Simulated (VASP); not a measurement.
# CdS (P6_3mc) in VASP: single point with PBE+D3(BJ)

Aim: the single point of CdS with PBE+D3(BJ).

Program: VASP 6.6.1. These are calculated values, not measurements. Logs are shortened: lines on timing, memory, paths and dates and some standing lists are left out, and cuts for length are marked.

### Step 1. The cell of the first run

Symmetry: P6_3mc, No. 186, hexagonal system. Conventional cell: a = 4.105 Å, b = 4.105 Å, c = 6.688 Å, α = 90.00°, β = 90.00°, γ = 120.00°. Within 3.3 Å of Cd (site symmetry 3m) lie 4 S at 2.51 Å. S (site symmetry 3m) has 4 Cd at 2.51 Å within 3.3 Å.

### Step 2. Single point, PBE+D3(BJ)

The input, INCAR:

```
PREC = Accurate ; ENCUT = 500
EDIFF = 1E-6 ; ISMEAR = 0
SIGMA = 0.01 ; LREAL = F
LASPH = T ; NELM = 120
ALGO = Normal ; ISIF = 2
LWAVE = F ; LCHARG = F
GGA = PE ; IVDW = 12
NBANDS = 26 ; GGA_COMPAT = F
```

The input, KPOINTS:

```
regular mesh
0
Gamma
  5 5 3
```

The input, POSCAR:

```
CdS
1.0
    4.1045257701      0.0000000000      0.0000000000
   -2.0522628850      3.5546235874      0.0000000000
    0.0000000000      0.0000000000      6.6880574132
Cd S
2 2
Direct
    0.3333333333      0.6666666667     -0.0003913384
    0.6666666667      0.3333333333      0.4996086616
    0.3333333333      0.6666666667      0.3753913384
    0.6666666667      0.3333333333      0.8753913384
```

Potentials or basis: VASP PAW PBE potentials, release 64 (Cd, S).

The run is started by

```console
> cat potpaw_PBE.64/Cd/POTCAR potpaw_PBE.64/S/POTCAR > POTCAR
> mpirun -np 1 vasp_std > vasp.out
```

OUTCAR:

```text
PREC = Accurate
   ENCUT = 500
   EDIFF = 1E-6
   ISMEAR = 0
   LREAL = F
   LASPH = T
   NELM = 120
   ISIF = 2
   GGA = PE
   IVDW = 12
 IVDW          = 12

 ion  position               nearest neighbor table
   1  0.333  0.667  1.000-   4 2.51   4 2.51   4 2.51   3 2.51
   2  0.667  0.333  0.500-   3 2.51   3 2.51   3 2.51   4 2.51
   3  0.333  0.667  0.375-   2 2.51   2 2.51   2 2.51   1 2.51
   4  0.667  0.333  0.875-   1 2.51   1 2.51   1 2.51   2 2.51

  LATTYP: Found a hexagonal cell.
 ALAT       =     4.1045257701
 C/A-ratio  =     1.6294348697

  Lattice vectors:

 A1 = (   4.1045257701,   0.0000000000,   0.0000000000)
 A2 = (  -2.0522628850,   3.5546235874,   0.0000000000)
 A3 = (   0.0000000000,   0.0000000000,   6.6880574132)

Analysis of symmetry for initial positions (statically):
=====================================================================
 Subroutine PRICEL returns:
 Original cell was already a primitive cell.

 Routine SETGRP: Setting up the symmetry group for a
 hexagonal supercell.

 Subroutine GETGRP returns: Found 12 space group operations
 (whereof  6 operations were pure point group operations)
 out of a pool of 24 trial point group operations.

The static configuration has the point symmetry C_3v.
 The point group associated with its full space group is C_6v.

Analysis of symmetry for dynamics (positions and initial velocities):
=====================================================================
 Subroutine PRICEL returns:
 Original cell was already a primitive cell.

 Routine SETGRP: Setting up the symmetry group for a
 hexagonal supercell.

 Subroutine GETGRP returns: Found 12 space group operations
 (whereof  6 operations were pure point group operations)
 out of a pool of 24 trial point group operations.

The dynamic configuration has the point symmetry C_3v.
 The point group associated with its full space group is C_6v.

 Subroutine INISYM returns: Found 12 space group operations
 (whereof  6 operations are pure point group operations),
 and found     1 'primitive' translations

----------------------------------------------------------------------------------------

[... 76 lines left out ...]
   LNONCOLLINEAR =      F non collinear calculations
   LSORBIT =      F    spin-orbit coupling
   LASPH  =      T    aspherical Exc in radial PAW
   ENCUT  =  500.0 eV  36.75 Ry    6.06 a.u.   7.48  7.48 12.19*2*pi/ulx,y,z
   NELM   =    120;   NELMIN=  2; NELMDL= -5     # of ELM steps
   EDIFF  = 0.1E-05   stopping-criterion for ELM
   LREAL  =      F    real-space projection
   EDIFFG = 0.1E-04   stopping-criterion for IOM
   NSW    =      0    number of steps for IOM
   IBRION =     -1    ionic relax: 0-MD 1-quasi-New 2-CG
   NFREE  =      0    steps in history (QN), initial steepest desc. (CG)
   ISIF   =      2    stress and relaxation
   ISYM   =      2    0-nonsym 1-usesym 2-fastsym
   POTIM  = 0.5000    time-step for ionic-motion
   TEBEG  =    0.0;   TEEND  =   0.0 temperature during run
   PSTRESS=    0.0 pullay stress
   NELECT =      36.0000    total number of electrons
   NUPDOWN=      -1.0000    fix difference up-down
   EMIN   =  10.00;   EMAX   =-10.00  energy-range for DOS
   EFERMI =   0.00;   METHOD = LEGACY
   ISMEAR =     0;   SIGMA  =   0.01  broadening in eV -4-tet -1-fermi 0-gaus
   EFERMI_NEDOS =   21; number of points for ismear=-14 and -15
   IALGO  =     38    algorithm
   IMIX   =      4    mixing-type and parameters
     AMIX     =   0.40;   BMIX     =  1.00
     AMIX_MAG =   1.60;   BMIX_MAG =  1.00
  volume/ion in A,a.u.               =      24.39       164.62
  Fermi-wavevector in a.u.,A,eV,Ry     =   1.174150  2.218821 18.757366  1.378627
  Thomas-Fermi vector in A             =   2.310551
   LORBIT       =      0    0 simple, 1 ext, 2 COOP (PROOUT), +10 PAW based schemes
   GGA     = PE    functional components
   LHFCALC =     F    Hartree Fock is set to
   AEXX    =    0.0000 exact exchange contribution
   IVDW    =    12    specifies the selected vdW correction
   LEPSILON=     F    determine dielectric tensor
   LRPA    =     F    only Hartree local field effects (RPA)
 non-spin polarized calculation
 Gauss-broadening in eV      SIGMA  =   0.01
  energy-cutoff  :      500.00
  volume of cell :       97.58
 maximum number of plane-waves:      2539
 NGX is ok and might be reduce to    30

 number of electron      36.0000007 magnetization

 Free energy of the ion-electron system (eV)
  ---------------------------------------------------
  ext. energy  EPLUGINS =         0.00000000
  ---------------------------------------------------
  free energy    TOTEN  =       -12.19705280 eV

  energy without entropy =      -12.19705280  energy(sigma->0) =      -12.19705280

 E-fermi :   1.5086     XC(G=0):  -9.2213

 val. band max:        1.4645221800   @ k =   0.0000   0.0000   0.0000
 cond. band min:       2.7269603303   @ k =   0.0000   0.0000   0.0000
 fundamental gap:      1.2624381503
 Fermi energy:         1.5086339883

 k-point     1 :       0.0000    0.0000    0.0000
  band No.  band energies     occupation
      1     -11.0159      2.00000
      2     -10.5675      2.00000
      3      -6.3146      2.00000
      4      -6.3025      2.00000
      5      -6.3025      2.00000
      6      -6.2131      2.00000
[... 279 lines left out ...]
     25      10.2144      0.00000
     26      10.6571      0.00000

------------------------ aborting loop because EDIFF is reached ----------------------------------------

 Edisp (eV)   -1.24954

 E8    (eV) :    -0.5097

  FORCE on cell =-STRESS in cart. coord.  units (eV):
  Direction    XX          YY          ZZ          XY          YZ          ZX
  --------------------------------------------------------------------------------------
  -------------------------------------------------------------------------------------
  Total       1.28983     1.28983     1.31578     0.00000    -0.00000     0.00000
  in kB      21.17804    21.17804    21.60415     0.00000    -0.00000     0.00000
  external pressure =       21.32 kB  Pullay stress =        0.00 kB

 VOLUME and BASIS-vectors are now :
 -----------------------------------------------------------------------------
  energy-cutoff  :      500.00
  volume of cell :       97.58
      direct lattice vectors                 reciprocal lattice vectors
     4.104525770  0.000000000  0.000000000     0.243633505  0.140661870  0.000000000
    -2.052262885  3.554623587  0.000000000     0.000000000  0.281323739  0.000000000
     0.000000000  0.000000000  6.688057413     0.000000000  0.000000000  0.149520248

 POSITION                                       TOTAL-FORCE (eV/Angst)
 -----------------------------------------------------------------------------------
     -0.00000      2.36975      6.68544        -0.000000     -0.000000     -0.005090
      2.05226      1.18487      3.34141         0.000000      0.000000     -0.005090
     -0.00000      2.36975      2.51064        -0.000000      0.000000      0.005090
      2.05226      1.18487      5.85467         0.000000     -0.000000      0.005090
 -----------------------------------------------------------------------------------
    total drift:                                0.000000      0.000000      0.000425

  FREE ENERGIE OF THE ION-ELECTRON SYSTEM (eV)
  ---------------------------------------------------
  free  energy   TOTEN  =       -13.4465914454 eV

  energy  without entropy=      -13.4465914454  energy(sigma->0) =      -13.44659145
```

OSZICAR:

```text
N       E                     dE             d eps       ncg     rms          rms(c)
DAV:   1     0.248607575513E+03    0.24861E+03   -0.17608E+04   520   0.125E+03
DAV:   2    -0.308825662606E+00   -0.24892E+03   -0.24122E+03   598   0.319E+02
DAV:   3    -0.131565456462E+02   -0.12848E+02   -0.12785E+02   612   0.731E+01
DAV:   4    -0.132804361354E+02   -0.12389E+00   -0.12380E+00   608   0.706E+00
DAV:   5    -0.132824167947E+02   -0.19807E-02   -0.19806E-02   608   0.875E-01    0.119E+01
DAV:   6    -0.122226384019E+02    0.10598E+01   -0.18963E+00   686   0.145E+01    0.932E+00
DAV:   7    -0.122028330670E+02    0.19805E-01   -0.79806E-01   546   0.474E+00    0.396E+00
DAV:   8    -0.121978137928E+02    0.50193E-02   -0.10247E-01   554   0.319E+00    0.607E-01
DAV:   9    -0.121967855782E+02    0.10282E-02   -0.16080E-02   578   0.161E+00    0.180E-01
DAV:  10    -0.121968985890E+02   -0.11301E-03   -0.13546E-03   558   0.402E-01    0.113E-01
DAV:  11    -0.121970354185E+02   -0.13683E-03   -0.29837E-04   584   0.120E-01    0.812E-02
DAV:  12    -0.121970441816E+02   -0.87631E-05   -0.17392E-04   564   0.109E-01    0.191E-02
DAV:  13    -0.121970525684E+02   -0.83868E-05   -0.24393E-05   554   0.304E-02    0.492E-03
DAV:  14    -0.121970528048E+02   -0.23643E-06   -0.27918E-06   516   0.134E-02
   1 F= -.13446591E+02 E0= -.13446591E+02  d E =-.532876E-12
```

stdout:

```text
POSCAR found type information on POSCAR CdS
 POSCAR found :  2 types and       4 ions
 scaLAPACK will be used
 LDA part: xc-table for (Slater+PW92), standard interpolation
 POSCAR, INCAR and KPOINTS ok, starting setup
 FFT: planning ... GRIDC
 FFT: planning ... GRID_SOFT
 FFT: planning ... GRID
 WAVECAR not read
 entering main loop
```

Run time: 26 s. Hardware: 1 thread of Intel Xeon 8481C, shared host; peak memory 0.2 GiB.

What came out:

| Quantity | Value |
| --- | --- |
| Free energy | -13.4466 eV |
| Pressure | 2.1 GPa |
| Largest force | 0.005 eV/Å |
| Band gap on the k mesh | 1.26 eV |
| Dispersion energy per atom | -0.312 eV |

Forces on the atoms (eV/Å):
```
Cd   0.000  0.000 -0.005
Cd   0.000  0.000 -0.005
S    0.000  0.000  0.005
S    0.000  0.000  0.005
```

Caveat: three body term missing. As with any semilocal functional, this PBE gap is likely too small.
